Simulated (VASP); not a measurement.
Wanted: the native input for a VASP 6.6.1 run.

```
Task                   : single point
Functional             : PBE
Potentials or basis    : VASP PAW PBE potentials, release 64 (Be)
Cutoff                 : 600 eV
k mesh                 : 21 × 21 × 12
Occupations            : gaussian, width 0.1 eV
Spin                   : no spin polarisation
Dipole correction      : no
Further INCAR settings : ALGO = Normal; EDIFF = 1e-06; NBANDS = 9
```

The structure of Be lies in POSCAR:

```
Be
1.0
    2.2875895819      0.0000000000      0.0000000000
   -1.1437947910      1.9811106914      0.0000000000
    0.0000000000      0.0000000000      3.6012072002
Be
2
Direct
    0.3333333333      0.6666666667      0.2500000000
    0.6666666667      0.3333333333      0.7500000000
```

These files were run (other wordings do the same):

INCAR

```
SYSTEM = Be
  ALGO = Normal
  EDIFF = 1E-6
  ENCUT = 600
  GGA = PE
  GGA_COMPAT = .FALSE.
  ISIF = 2
  ISMEAR = 0
  LASPH = .TRUE.
  LCHARG = .FALSE.
  LREAL = .FALSE.
  LWAVE = .FALSE.
  NBANDS = 9
  NELM = 120
  PREC = Accurate
  SIGMA = 0.1
```

KPOINTS

```
k-points
0
G
  21 21 12
  0 0 0
```

Potentials or basis: VASP PAW PBE potentials, release 64 (Be).

Run with:

```console
$ cat potpaw_PBE.64/Be/POTCAR > POTCAR
$ mpirun -np 1 vasp_std > vasp.out
```

It gave:

* Pressure: -3.5 GPa
* Band gap on the k mesh: zero (bands 2 and 3 overlap by 2.05 eV)

Caveat: the cell stands under tension.

Run time: 30 s on 1 thread of Intel Xeon 8481C, on a shared host, peak memory 0.16 GiB.
